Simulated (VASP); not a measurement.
# W in VASP: a series of runs

W is run at these levels: LDA; tasks: single point.

All numbers are computed with VASP 6.6.1; they aren't measurements. Logs are shortened: lines on timing, memory, paths and dates and some standing lists are left out, and cuts for length are marked.

**1. The cell of the first run**

Symmetry: R-3m, No. 166, trigonal system. Conventional cell: a = 2.900 Å, b = 2.900 Å, c = 6.891 Å, α = 90.00°, β = 90.00°, γ = 120.00°. Within 3.7 Å of W (site symmetry -3m) lie 12 W at 2.84 to 2.90 Å.

**2. Single point, LDA (equal xy, yz and zx shear strains of -2 %)**

Contents of INCAR:

```
PREC = Accurate ; ENCUT = 500
EDIFF = 1E-6 ; ISMEAR = -1
SIGMA = 0.05 ; LREAL = F
LASPH = T ; NELM = 120
ALGO = Normal ; ISIF = 2
LWAVE = F ; LCHARG = F
GGA = CA ; NBANDS = 13
GGA_COMPAT = F
```

Contents of KPOINTS:

```
Automatic mesh
0
Gamma
  14 14 14
```

Contents of POSCAR:

```
W
1.0
   -0.0406000000      2.0097000000      2.0097000000
    2.0097000000     -0.0406000000      2.0097000000
    2.0097000000      2.0097000000     -0.0406000000
W
1
Direct
    0.0000000000      0.0000000000      0.0000000000
```

Potentials or basis: VASP PAW LDA potentials, release 64 (W_sv).

Started as:

```bash
cat potpaw_LDA.64/W_sv/POTCAR > POTCAR
mpirun -np 1 vasp_std > vasp.out
```

OUTCAR:

```text
PREC = Accurate
   ENCUT = 500
   EDIFF = 1E-6
   ISMEAR = -1
   LREAL = F
   LASPH = T
   NELM = 120
   ISIF = 2
   GGA = CA

 ion  position               nearest neighbor table
   1  0.000  0.000  0.000-

  LATTYP: Found a trigonal (rhomboedric) cell.
 ALAT       =     2.8424349667
 COS(alpha) =     0.4797000918

  Lattice vectors:

 A1 = (  -0.0406000000,   2.0097000000,   2.0097000000)
 A2 = (   2.0097000000,  -0.0406000000,   2.0097000000)
 A3 = (   2.0097000000,   2.0097000000,  -0.0406000000)

Analysis of symmetry for initial positions (statically):
=====================================================================
 Subroutine PRICEL returns:
 Original cell was already a primitive cell.

 Routine SETGRP: Setting up the symmetry group for a
 trigonal (rhombohedral) supercell.

 Subroutine GETGRP returns: Found 12 space group operations
 (whereof 12 operations were pure point group operations)
 out of a pool of 12 trial point group operations.

The static configuration has the point symmetry D_3d.

Analysis of symmetry for dynamics (positions and initial velocities):
=====================================================================
 Subroutine PRICEL returns:
 Original cell was already a primitive cell.

 Routine SETGRP: Setting up the symmetry group for a
 trigonal (rhombohedral) supercell.

 Subroutine GETGRP returns: Found 12 space group operations
 (whereof 12 operations were pure point group operations)
 out of a pool of 12 trial point group operations.

The dynamic configuration has the point symmetry D_3d.

 Subroutine INISYM returns: Found 12 space group operations
 (whereof 12 operations are pure point group operations),
 and found     1 'primitive' translations

----------------------------------------------------------------------------------------

                                     Primitive cell

  volume of cell :      16.7258

  direct lattice vectors                    reciprocal lattice vectors
    -0.040600000  2.009700000  2.009700000    -0.241378315  0.246355187  0.246355187
     2.009700000 -0.040600000  2.009700000     0.246355187 -0.241378315  0.246355187
     2.009700000  2.009700000 -0.040600000     0.246355187  0.246355187 -0.241378315

  length of vectors
     2.842434967  2.842434967  2.842434967     0.423845783  0.423845783  0.423845783

  position of ions in fractional coordinates (direct lattice)
     0.000000000  0.000000000  0.000000000

[... 81 lines left out ...]
   ISIF   =      2    stress and relaxation
   ISYM   =      2    0-nonsym 1-usesym 2-fastsym
   POTIM  = 0.5000    time-step for ionic-motion
   TEBEG  =    0.0;   TEEND  =   0.0 temperature during run
   PSTRESS=    0.0 pullay stress
   NELECT =      14.0000    total number of electrons
   NUPDOWN=      -1.0000    fix difference up-down
   EMIN   =  10.00;   EMAX   =-10.00  energy-range for DOS
   EFERMI =   0.00;   METHOD = LEGACY
   ISMEAR =    -1;   SIGMA  =   0.05  broadening in eV -4-tet -1-fermi 0-gaus
   EFERMI_NEDOS =   21; number of points for ismear=-14 and -15
   IALGO  =     38    algorithm
   IMIX   =      4    mixing-type and parameters
     AMIX     =   0.40;   BMIX     =  1.00
     AMIX_MAG =   1.60;   BMIX_MAG =  1.00
  volume/ion in A,a.u.               =      16.73       112.87
  Fermi-wavevector in a.u.,A,eV,Ry     =   1.542843  2.915551 32.386845  2.380366
  Thomas-Fermi vector in A             =   2.648591
   LORBIT       =      0    0 simple, 1 ext, 2 COOP (PROOUT), +10 PAW based schemes
   GGA     = CA    functional components
   LHFCALC =     F    Hartree Fock is set to
   AEXX    =    0.0000 exact exchange contribution
   IVDW    =     0    specifies the selected vdW correction
   LEPSILON=     F    determine dielectric tensor
   LRPA    =     F    only Hartree local field effects (RPA)
 non-spin polarized calculation
  energy-cutoff  :      500.00
  volume of cell :       16.73
 maximum number of plane-waves:       436
 NGX is ok and might be reduce to    24

 number of electron      14.0000000 magnetization

 Free energy of the ion-electron system (eV)
  ---------------------------------------------------
  ext. energy  EPLUGINS =         0.00000000
  ---------------------------------------------------
  free energy    TOTEN  =       -13.57570238 eV

  energy without entropy =      -13.56707822  energy(sigma->0) =      -13.57139030

 E-fermi :  10.1023     XC(G=0): -13.5206

 val. band max:       10.1016369097   @ k =   0.3571   0.0714  -0.0000
 cond. band min:      10.1033303293   @ k =   0.2857   0.2143   0.2143
 fundamental gap:      0.0016934196
 Fermi energy:        10.1023313005

 k-point     1 :       0.0000    0.0000    0.0000
  band No.  band energies     occupation
      1     -63.1789      2.00000
      2     -27.1004      2.00000
      3     -27.1004      2.00000
      4     -27.0316      2.00000
      5       1.2897      2.00000
      6       9.3398      2.00000
      7       9.3398      2.00000
      8       9.8815      1.97615
      9      12.5452      0.00000
     10      12.5452      0.00000
     11      22.9419      0.00000
     12      27.7535      0.00000
     13      27.7535      0.00000
[... 354 lines left out ...]
  band No.  band energies     occupation
      1     -63.1198      2.00000
      2     -27.6443      2.00000
      3     -27.2324      2.00000
      4     -27.1974      2.00000
      5       3.9567      2.00000
      6       7.8400      2.00000
      7       9.6285      1.99985
      8      10.8224      0.00000
      9      11.9391      0.00000
     10      13.6009      0.00000
     11      24.5910      0.00000
     12      27.4412      0.00000
     13      29.7043      0.00000

 [... further k-points ...]

------------------------ aborting loop because EDIFF is reached ----------------------------------------

  FORCE on cell =-STRESS in cart. coord.  units (eV):
  Direction    XX          YY          ZZ          XY          YZ          ZX
  --------------------------------------------------------------------------------------
  -------------------------------------------------------------------------------------
  Total       -1.6793003     -1.6793003     -1.6793003     -0.2756412     -0.2756412     -0.2756412
  in kB     -160.8614604   -160.8614604   -160.8614604    -26.4038819    -26.4038819    -26.4038819
  external PRESSURE =    -160.8614604 kB  Pullay stress =       0.0000000 kB

 VOLUME and BASIS-vectors are now :
 -----------------------------------------------------------------------------
  energy-cutoff  :      500.00
  volume of cell :       16.73
      direct lattice vectors                 reciprocal lattice vectors
    -0.040600000  2.009700000  2.009700000    -0.241378315  0.246355187  0.246355187
     2.009700000 -0.040600000  2.009700000     0.246355187 -0.241378315  0.246355187
     2.009700000  2.009700000 -0.040600000     0.246355187  0.246355187 -0.241378315

 POSITION                                       TOTAL-FORCE (eV/Angst)
 -----------------------------------------------------------------------------------
      0.00000      0.00000      0.00000         0.000000      0.000000     -0.000000
 -----------------------------------------------------------------------------------
    total drift:                                0.000000      0.000000      0.000000

  FREE ENERGIE OF THE ION-ELECTRON SYSTEM (eV)
  ---------------------------------------------------
  free  energy   TOTEN  =       -13.5757023780 eV

  energy  without entropy=      -13.5670782162  energy(sigma->0) =      -13.57139030
```

stdout:

```text
POSCAR found type information on POSCAR W
 POSCAR found :  1 types and       1 ions
 scaLAPACK will be used
 LDA part: xc-table for (Slater(with rela. corr.)+CA(PZ))
 , standard interpolation
 POSCAR, INCAR and KPOINTS ok, starting setup
 FFT: planning ... GRIDC
 FFT: planning ... GRID_SOFT
 FFT: planning ... GRID
 WAVECAR not read
 entering main loop
```

It took 36 s on 1 thread of Intel Xeon (Emerald Rapids), shared host; peak memory 0.17 GiB.

Results:

* Free energy: -13.5757 eV
* Pressure: -16.1 GPa
* Band gap on the k mesh: zero (bands 7 and 8 overlap by 3.68 eV)

Caveat: the cell differs from its parent crystal (equal xy, yz and zx shear strains of -2 %); the cell stands under tension; spin-orbit coupling is left out, which moves the levels of the heavy elements.

**3. Single point, LDA (equal xx and yy strain of -2 %)**

Contents of INCAR:

```
ALGO     = Normal         # electronic algorithm
EDIFF    = 1E-6           # SCF threshold, eV
ENCUT    = 500            # plane-wave cutoff, eV
GGA      = CA             # functional
GGA_COMPAT= False        
ISIF     = 2              # what is computed and relaxed
ISMEAR   = -1             # smearing method
LASPH    = True           # aspherical terms in the spheres
LCHARG   = False          # write CHGCAR
LREAL    = False          # projectors in reciprocal space
LWAVE    = False          # write WAVECAR
NBANDS   = 13             # bands
NELM     = 120            # most SCF steps
PREC     = Accurate       # precision mode
SIGMA    = 0.05           # smearing width, eV
```

Contents of KPOINTS:

```
k-points
0
Gamma
  14 14 14
```

Contents of POSCAR:

```
W
1.0
    0.0000000000      1.9894000000      2.0300000000
    1.9894000000      0.0000000000      2.0300000000
    1.9894000000      1.9894000000      0.0000000000
W
1
Direct
    0.0000000000      0.0000000000      0.0000000000
```

Potentials or basis: VASP PAW LDA potentials, release 64 (W_sv).

Started as:

```bash
cat potpaw_LDA.64/W_sv/POTCAR > POTCAR
mpirun -np 1 vasp_std > vasp.out
```

Run time: 21 s. Hardware: 1 thread of Intel Xeon 8481C, shared host; peak memory 0.17 GiB.

Results (log left out):

```yaml
Free_energy: -13.6159 eV
Pressure: -5.6 GPa
Band_gap_on_the_k_mesh: zero (bands 7 and 8 overlap by 3.97 eV)
```

Stress tensor (GPa, compression positive):
```
-7.47  0.00  0.00
 0.00 -7.47  0.00
 0.00  0.00 -1.73
```

Levels at points of the mesh, in eV from the Fermi level:
```tsv
k point	band 4	band 5	band 6	band 7	band 8	band 9	band 10	band 11
(0.00, 0.00, 0.00)	-37.02	-8.99	-0.77	-0.50	-0.50	2.38	2.79	12.92
(0.50, 0.00, 0.00)	-37.17	-5.67	-0.99	-0.69	0.87	5.08	5.26	10.63
(0.50, 0.50, 0.00)	-37.44	-5.62	-4.60	3.06	5.14	5.92	5.92	12.21
(0.50, 0.00, 0.50)	-37.48	-5.61	-4.65	3.47	5.09	5.77	6.12	11.74
```

Caveat: the cell differs from its parent crystal (equal xx and yy strain of -2 %); the stress differs along the axes, from -7 to -2 GPa; spin-orbit coupling is left out, which moves the levels of the heavy elements.

**4. Single point, LDA (equal xx and yy strain of -1 %)**

Contents of INCAR:

```
SYSTEM = W
ALGO     = Normal         ! electronic algorithm
EDIFF    = 1E-6           ! SCF threshold, eV
ENCUT    = 500            ! plane-wave cutoff, eV
GGA_COMPAT= .False.      
ISIF     = 2              ! what is computed and relaxed
ISMEAR   = -1             ! smearing method
LASPH    = .True.         ! aspherical terms in the spheres
LCHARG   = .False.        ! write CHGCAR
LREAL    = .False.        ! projectors in reciprocal space
LWAVE    = .False.        ! write WAVECAR
NBANDS   = 13             ! bands
NELM     = 120            ! most SCF steps
PREC     = Accurate       ! precision mode
SIGMA    = 0.05           ! smearing width, eV
```

Contents of KPOINTS:

```
k-points
0
Gamma
  14 14 14
  0 0 0
```

Contents of POSCAR:

```
W
1.0
    0.0000000000      2.0097000000      2.0300000000
    2.0097000000      0.0000000000      2.0300000000
    2.0097000000      2.0097000000      0.0000000000
W
1
Direct
    0.0000000000      0.0000000000      0.0000000000
```

Started as:

```bash
cat potpaw_LDA.64/W_sv/POTCAR > POTCAR
mpirun -np 1 vasp_std > vasp.out
```

Wall time 26 s (1 thread of Intel Xeon (Emerald Rapids), shared host); peak memory 0.17 GiB.

The run converged. Its results:

| Property | Result |
| --- | --- |
| Free energy | -13.5956 eV |
| Pressure | -11.2 GPa |
| Band gap on the k mesh | zero (bands 7 and 8 overlap by 3.81 eV) |

Stress tensor (GPa, compression positive):
```
-12.27   0.00   0.00
  0.00 -12.27   0.00
  0.00   0.00  -9.12
```

Levels at points of the mesh, in eV from the Fermi level:
| k point | band 4 | band 5 | band 6 | band 7 | band 8 | band 9 | band 10 | band 11 |
| --- | --- | --- | --- | --- | --- | --- | --- | --- |
| (0.00, 0.00, 0.00) | -37.07 | -8.88 | -0.64 | -0.52 | -0.52 | 2.43 | 2.63 | 12.91 |
| (0.50, 0.00, 0.00) | -37.22 | -5.55 | -0.87 | -0.72 | 0.82 | 4.99 | 5.08 | 10.33 |
| (0.50, 0.50, 0.00) | -37.48 | -5.46 | -4.47 | 3.09 | 4.99 | 5.77 | 5.77 | 11.94 |
| (0.50, 0.00, 0.50) | -37.50 | -5.45 | -4.50 | 3.29 | 4.97 | 5.71 | 5.87 | 11.71 |

Caveat: the cell differs from its parent crystal (equal xx and yy strain of -1 %); the cell stands under tension; spin-orbit coupling is left out, which moves the levels of the heavy elements.

**5. Single point, LDA (zz strain of +1 %)**

Contents of INCAR:

```
SYSTEM = W
PREC = Accurate
ENCUT = 500
EDIFF = 1E-6
ISMEAR = -1
SIGMA = 0.05
LREAL = .False.
LASPH = .True.
NELM = 120
ALGO = Normal
ISIF = 2
LWAVE = .False.
LCHARG = .False.
NBANDS = 13
GGA_COMPAT = .False.
```

Contents of KPOINTS:

```
regular mesh
0
Gamma
  14 14 14
  0 0 0
```

Contents of POSCAR:

```
W
1.0
    0.0000000000      2.0300000000      2.0503000000
    2.0300000000      0.0000000000      2.0503000000
    2.0300000000      2.0300000000      0.0000000000
W
1
Direct
    0.0000000000      0.0000000000      0.0000000000
```

Started as:

```bash
cat potpaw_LDA.64/W_sv/POTCAR > POTCAR
mpirun -np 1 vasp_std > vasp.out
```

Wall time 26 s (1 thread of Intel Xeon (Emerald Rapids), shared host); peak memory 0.17 GiB.

It converged, with:

```
Free energy            : -13.5488 eV
Pressure               : -18.8 GPa
Band gap on the k mesh : zero (bands 7 and 8 overlap by 3.61 eV)
```

Stress tensor (GPa, compression positive):
```
-19.73   0.00   0.00
  0.00 -19.73   0.00
  0.00   0.00 -16.80
```

Levels at points of the mesh, in eV from the Fermi level:
```csv
k point,band 3,band 4,band 5,band 6,band 7,band 8,band 9,band 10,band 11,band 12
"(0.00, 0.00, 0.00)",-37.17,-37.17,-8.73,-0.61,-0.49,-0.49,2.34,2.52,12.87,17.66
"(0.50, 0.00, 0.00)",-37.33,-37.31,-5.39,-0.82,-0.68,0.73,4.78,4.87,9.88,12.49
"(0.50, 0.50, 0.00)",-37.54,-37.54,-5.26,-4.30,2.93,4.78,5.53,5.53,11.68,11.68
"(0.50, 0.00, 0.50)",-37.57,-37.56,-5.25,-4.32,3.12,4.76,5.46,5.62,11.46,11.61
```

Caveat: the cell differs from its parent crystal (zz strain of +1 %); the cell stands under tension; spin-orbit coupling is left out, which moves the levels of the heavy elements.

**6. Single point, LDA (equal xx and yy strain of -3 %)**

Contents of INCAR:

```
PREC     = Accurate       # precision mode
ENCUT    = 500            # plane-wave cutoff, eV
EDIFF    = 1E-6           # SCF threshold, eV
ISMEAR   = -1             # smearing method
SIGMA    = 0.05           # smearing width, eV
LREAL    = F              # projectors in reciprocal space
LASPH    = T              # aspherical terms in the spheres
NELM     = 120            # most SCF steps
ALGO     = Normal         # electronic algorithm
ISIF     = 2              # what is computed and relaxed
LWAVE    = F              # write WAVECAR
LCHARG   = F              # write CHGCAR
GGA      = CA             # functional
NBANDS   = 13             # bands
GGA_COMPAT= F
```

Contents of KPOINTS:

```
Automatic mesh
0
Gamma
  14 14 14
```

Contents of POSCAR:

```
W
1.0
    0.0000000000      1.9691000000      2.0300000000
    1.9691000000      0.0000000000      2.0300000000
    1.9691000000      1.9691000000      0.0000000000
W
1
Direct
    0.0000000000      0.0000000000      0.0000000000
```

Potentials or basis: VASP PAW LDA potentials, release 64 (W_sv).

Started as:

```bash
cat potpaw_LDA.64/W_sv/POTCAR > POTCAR
mpirun -np 1 vasp_std > vasp.out
```

Wall time 27 s (1 thread of Intel Xeon 8481C, shared host); peak memory 0.16 GiB.

It converged, with:

| Quantity | Value |
| --- | --- |
| Free energy | -13.6253 eV |
| Pressure | 0.7 GPa |
| Band gap on the k mesh | zero (bands 7 and 8 overlap by 4.14 eV) |

Stress tensor (GPa, compression positive):
```
-1.89  0.00  0.00
 0.00 -1.89  0.00
 0.00  0.00  5.89
```

Levels at points of the mesh, in eV from the Fermi level:
```tsv
k point	band 5	band 6	band 7	band 8	band 9	band 10
(0.00, 0.00, 0.00)	-9.12	-0.92	-0.50	-0.50	2.30	2.95
(0.50, 0.00, 0.00)	-5.81	-1.13	-0.66	0.92	5.15	5.43
(0.50, 0.50, 0.00)	-5.80	-4.73	3.03	5.28	6.06	6.06
(0.50, 0.00, 0.50)	-5.78	-4.81	3.65	5.19	5.83	6.36
```

Caveat: the cell differs from its parent crystal (equal xx and yy strain of -3 %); the stress differs along the axes, from -2 to 6 GPa; spin-orbit coupling is left out, which moves the levels of the heavy elements.

**7. The runs side by side**

```tsv
cell	gap on the mesh (eV)	pressure (GPa)
a = 2.842 Å, angles 61.3°, 1 atom	none	-16.1
a = 2.842, b = 2.842, c = 2.813 Å, angles 60.3, 60.3, 59.3°, 1 atom	none	-5.6
a = 2.857, b = 2.857, c = 2.842 Å, angles 60.2, 60.2, 59.7°, 1 atom	none	-11.2
a = 2.885, b = 2.885, c = 2.871 Å, angles 60.2, 60.2, 59.7°, 1 atom	none	-18.8
a = 2.828, b = 2.828, c = 2.785 Å, angles 60.5, 60.5, 59.0°, 1 atom	none	0.7
```

Alike in all rows: task single point; level LDA; potentials or basis VASP PAW LDA potentials, release 64 (W_sv); no spin polarisation; k mesh 14 × 14 × 14; cutoff (eV) 500; smearing fermi-dirac 0.05 eV.

Caveats: spin-orbit coupling is left out, which moves the levels of the heavy elements; the cell stands under tension (at least some runs); the stress differs along the axes, from -7 to -2 GPa (at least some runs); the stress differs along the axes, from -2 to 6 GPa (at least some runs).

Absolute energies hang on the potentials; compare differences alone.

The gap in the log of VASP goes by the Fermi energy; the results here count the filled bands.